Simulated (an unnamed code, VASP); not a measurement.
# Two plane-wave programs on Hg

```
CELL_PARAMETERS angstrom
3.61281 0.00000 0.00000
-1.80641 3.12879 0.00000
0.00000 0.00000 5.56229
ATOMIC_POSITIONS crystal
Hg 0.66667 0.33333 0.73178
Hg 0.33333 0.66667 0.26822
```

Alike in both runs: task single point; functional PBE; k mesh 12 × 12 × 8; occupations gaussian, width 0.05 eV; no spin polarisation.

```csv
,VASP,unnamed code
version,VASP 6.6.1,unnamed code
potentials or method,"VASP PAW PBE potentials, release 64 (Hg)","scalar-relativistic, plane waves, PAW"
plane-wave cutoff (eV),520,420
valence electrons in the cell,24,40
```

```tsv
	VASP	unnamed code	unnamed code less VASP
gap on the k mesh at the Fermi level (eV)	0.39	0.38	-0.009
least direct gap on the mesh (eV)	1.31	1.30	-0.012
pressure (GPa)	0.3	0.2	-0.05
traceless stress, the component that is largest in VASP (GPa)	0.16	0.14	-0.018
rms of the force components (eV/Å)	0.115	0.110	-0.0048
```

Atom by atom the forces differ by 0.005 eV/Å (rms over components). VASP's potentials hold 24 valence electrons a cell and the unnamed code's 40, so a difference there can come from the potentials and not from the codes.

Neither program's run includes spin-orbit coupling.

How long it took:

|  | VASP | unnamed code |
| --- | --- | --- |
| wall time | not given | 17 s |
| run on | 1 core | 1 thread |
| processor | Intel Xeon Platinum 8375C (Ice Lake) | not recorded |
| launch command | `mpirun -np 1 vasp_std > vasp.out` | `dft run input.yaml --threads 1 --pin off --max-ram 1331MiB --backend cpu --events-out ev --progress --plain --runs-dir out` |

Each time is that of a single run on a host shared with other jobs, which can slow it. A time includes anything else that the run computed. The unnamed code was a development build.
